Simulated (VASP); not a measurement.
**Ag: single point with PBEsol**

Crystal: Ag.

```
CELL_PARAMETERS angstrom
2.63770 0.00000 0.00000
-1.31885 2.28431 0.00000
0.00000 0.00000 4.31546
ATOMIC_POSITIONS crystal
Ag 0.33333 0.66667 0.25000
Ag 0.66667 0.33333 0.75000
```

This cell differs from its parent crystal: strain -0.080 along x and y, -0.080 along z.

| Property | Result |
| --- | --- |
| Program | VASP 6.6.1 |
| Task | single point |
| Functional | PBEsol |
| Potentials or basis | VASP PAW PBE potentials, release 64 (Ag) |
| Cutoff | 520 eV |
| k mesh | 24 × 24 × 14 |
| Occupations | gaussian, width 0.15 eV |
| Spin | no spin polarisation |
| Dipole correction | no |
| Further INCAR settings | ALGO = Fast; EDIFF = 1e-06; NBANDS = 18 |

```yaml
Pressure: 58.7 GPa
Band_gap_on_the_k_mesh: zero (bands 11 and 12 overlap by 8.78 eV)
```

Stress tensor (GPa, compression positive):
```
58.51  0.00  0.00
 0.00 58.51  0.00
 0.00  0.00 59.06
```

Levels at points of the mesh, in eV from the Fermi level:
| k point | band 8 | band 9 | band 10 | band 11 | band 12 | band 13 | band 14 | band 15 |
| --- | --- | --- | --- | --- | --- | --- | --- | --- |
| (0.00, 0.00, 0.00) | -4.99 | -4.99 | -3.37 | -3.37 | -1.37 | 5.27 | 16.00 | 18.20 |
| (0.50, 0.00, 0.00) | -3.13 | -3.04 | -2.90 | 0.07 | 2.26 | 8.20 | 8.40 | 11.94 |
| (0.00, 0.00, 0.50) | -5.91 | -3.86 | -3.86 | -3.86 | -3.86 | 13.14 | 13.14 | 16.65 |
| (0.50, 0.00, 0.50) | -3.54 | -2.99 | -2.99 | 0.34 | 0.34 | 6.37 | 6.37 | 15.53 |

It took 3.1 min on 1 thread of Intel(R) Xeon(R) Platinum 8259CL CPU @ 2.50GHz (Skylake/Cascade Lake), on a shared host, peak memory 0.29 GiB.

Caveat: the cell differs from its parent crystal (strain -0.080 along x and y, -0.080 along z); the cell stands under pressure; the PAW data sets were made with another functional, which shifts forces and pressure a little.
